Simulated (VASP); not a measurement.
TiN:

```
Ti N
1.0
     0.00000    2.10500    2.10500
     2.10500    0.00000    2.10500
     2.10500    2.10500    0.00000
Ti N
1 1
Direct
  0.00000 0.00000 0.00000
  0.50000 0.50000 0.50000
```

```yaml
Program: VASP 6.6.1
Task: relaxation of cell and atoms
Functional: LDA
Potentials_or_basis: VASP PAW LDA potentials, release 64 (Ti_sv, N)
Cutoff: 600 eV
k_mesh: 8 × 8 × 8
Occupations: gaussian, width 0.1 eV
Spin: no spin polarisation
```

At the start: pressure -7.1 GPa; volume 9.33 Å³/atom.

**Question.** How do energy, volume and symmetry change on relaxing?

**Answer.** Over 3 steps the energy falls by 5.0 meV/atom and the volume is 9.11 Å³/atom (-2.3 %); space group Fm-3m (No. 225, to 0.1 Å) before and after.

The path:
```tsv
step	energy change (eV)	largest force (eV/Å)	pressure (GPa)	volume (Å³)
1	0.0000	0.0000	-7.14	18.65
2	0.0154	0.0000	12.66	17.56
3	-0.0099	0.0000	-0.07	18.22
```

Final structure:
```
CELL_PARAMETERS angstrom
0.00000 2.08860 2.08860
2.08860 0.00000 2.08860
2.08860 2.08860 0.00000
ATOMIC_POSITIONS crystal
Ti 0.00000 0.00000 0.00000
N 0.50000 0.50000 0.50000
```

Caveat: an odd number of electrons without spin polarisation forces a metal; a magnetic or distorted state may lie lower.

Timing: the LDA cell relaxation behind this (2 atoms in its input) took 13 s (wall time) on one MPI rank of Intel Xeon 8481C. Command: `mpirun -np 1 vasp_std > vasp.out`. The host was shared with other jobs.
